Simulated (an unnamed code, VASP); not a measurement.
**One calculation of TeMo5, two programs**

```
Te Mo
1.0
     0.00000    3.99945    3.99945
     3.99945    0.00000    3.99945
     3.99945    3.99945    0.00000
Te Mo
1 5
Direct
  0.00000 0.00000 0.00000
  0.25000 0.25000 0.25000
  0.62557 0.12328 0.62557
  0.62557 0.62557 0.12328
  0.62557 0.62557 0.62557
  0.12328 0.62557 0.62557
```

Change from the starting cell: species swapped into the Be5Co type (F-43m, No. 216).

Alike in both runs: task relaxation of cell and atoms; functional PBE; k mesh 4 × 4 × 4; occupations gaussian, width 0.1 eV; no spin polarisation.

```csv
,VASP,unnamed code
version,VASP 6.6.1,unnamed code
potentials or method,"VASP PAW PBE potentials, release 64 (Te, Mo_sv), cutoff 600 eV","scalar-relativistic, plane waves, PAW"
valence electrons in the cell,76,86
```

The unnamed code gave:

| Property | Result |
| --- | --- |
| gap on the k mesh at the Fermi level, each at its own relaxed structure (eV) | none |
| relaxed volume (Å³/atom) | 17.16 |
| relaxed cell length with the largest relative difference (Å) | 5.261 |

Question: Which values does VASP return?

Answer: gap on the k mesh at the Fermi level, each at its own relaxed structure (eV): none; relaxed volume (Å³/atom): 17.20; relaxed cell length with the largest relative difference (Å): 5.265.

A gap of «none» marks a metal or a gap that the smearing closes. VASP's potentials hold 76 valence electrons a cell and the unnamed code's 86, so a difference there can come from the potentials and not from the codes.

Neither program's run includes spin-orbit coupling. Noted on VASP's run: the volume moved by over 15 %.

How long it took:

|  | VASP | unnamed code |
| --- | --- | --- |
| wall time | not given | 13 s |
| run on | 1 core | 1 thread |
| processor | Intel Xeon 8259CL | Intel Xeon 6975P-C (Granite Rapids) |
| launch command | `mpirun -np 1 vasp_std > vasp.out` | `dft run input.yaml --threads 1 --pin off --max-ram 2560MiB --backend cpu --events-out ev --progress --plain --runs-dir out` |

Each run was timed once on a shared host, so it is rough. The unnamed code's time covers its whole relaxation, of 6 steps. The unnamed code was a development build. These times show the scale of the cost.
